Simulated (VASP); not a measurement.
Wanted: the native input for a VASP 6.6.1 run.

```
Task                               : single point
Functional                         : HSE06
Potentials or basis                : VASP PAW PBE potentials, release 64 (Zn, S)
Cutoff                             : 520 eV
k mesh                             : 6 × 6 × 4
Occupations                        : gaussian, width 0.01 eV
Spin                               : no spin polarisation
Dipole correction                  : no
Grid for exact exchange (PRECFOCK) : Normal
Further INCAR settings             : ALGO = Normal; EDIFF = 1e-07; NBANDS = 26
Share of exact exchange            : 0.25
Screening parameter                : 0.2079 1/Å
```

Crystal: ZnS.

```
CELL_PARAMETERS angstrom
3.95767 0.00000 0.00000
-1.97883 3.42744 0.00000
0.00000 0.00000 6.10405
ATOMIC_POSITIONS crystal
Zn 0.33333 0.66667 0.99517
Zn 0.66667 0.33333 0.49517
S 0.33333 0.66667 0.37983
S 0.66667 0.33333 0.87983
```

This cell differs from its parent crystal: epitaxial xy strain +4.0%.

These files were run (other wordings do the same):

POSCAR

```
ZnS
1.0
    3.9576688909      0.0000000000      0.0000000000
   -1.9788344454      3.4274417993      0.0000000000
    0.0000000000      0.0000000000      6.1040543255
Zn S
2 2
Direct
    0.3333333333      0.6666666667     -0.0048323387
    0.6666666667      0.3333333333      0.4951676613
    0.3333333333      0.6666666667      0.3798323387
    0.6666666667      0.3333333333      0.8798323387
```

INCAR.step1

```
SYSTEM = ZnS
PREC = Accurate
ENCUT = 520
EDIFF = 1E-5
ISMEAR = 0
SIGMA = 0.01
LREAL = .False.
LASPH = .True.
NELM = 80
ALGO = Normal
ISIF = 2
LWAVE = .True.
LCHARG = .False.
NBANDS = 26
GGA = PE
KPAR = 4
```

INCAR.step2

```
SYSTEM = ZnS
PREC = Accurate
ENCUT = 520
EDIFF = 1E-7
ISMEAR = 0
SIGMA = 0.01
LREAL = .False.
LASPH = .True.
NELM = 80
ALGO = Normal
ISIF = 2
LWAVE = .False.
LCHARG = .False.
GGA = PE
LHFCALC = .True.
HFSCREEN = 0.2079
PRECFOCK = Normal
NBANDS = 26
ISTART = 1
KPAR = 4
```

KPOINTS

```
Automatic mesh
0
Gamma
  6 6 4
  0 0 0
```

Potentials or basis: VASP PAW PBE potentials, release 64 (Zn, S).

Command:

```bash
$ cat potpaw_PBE.64/Zn/POTCAR potpaw_PBE.64/S/POTCAR > POTCAR
$ cp INCAR.step1 INCAR
$ mpirun -np 4 vasp_std > vasp.out
$ cp INCAR.step2 INCAR
$ mpirun -np 4 vasp_std > vasp.out
```

It gave:

```
Pressure               : -2.3 GPa
Largest force          : 0.020 eV/Å
Band gap on the k mesh : 3.09 eV
```

Caveat: the cell differs from its parent crystal (epitaxial xy strain +4.0%); the stress differs along the axes, from -4 to 1 GPa; the PAW data sets were made with another functional, which shifts forces and pressure a little.

It took 50 min on 4 MPI ranks on AMD EPYC 9R45 96-Core Processor (Zen 5) (shared host), peak memory 0.34 GiB a rank.
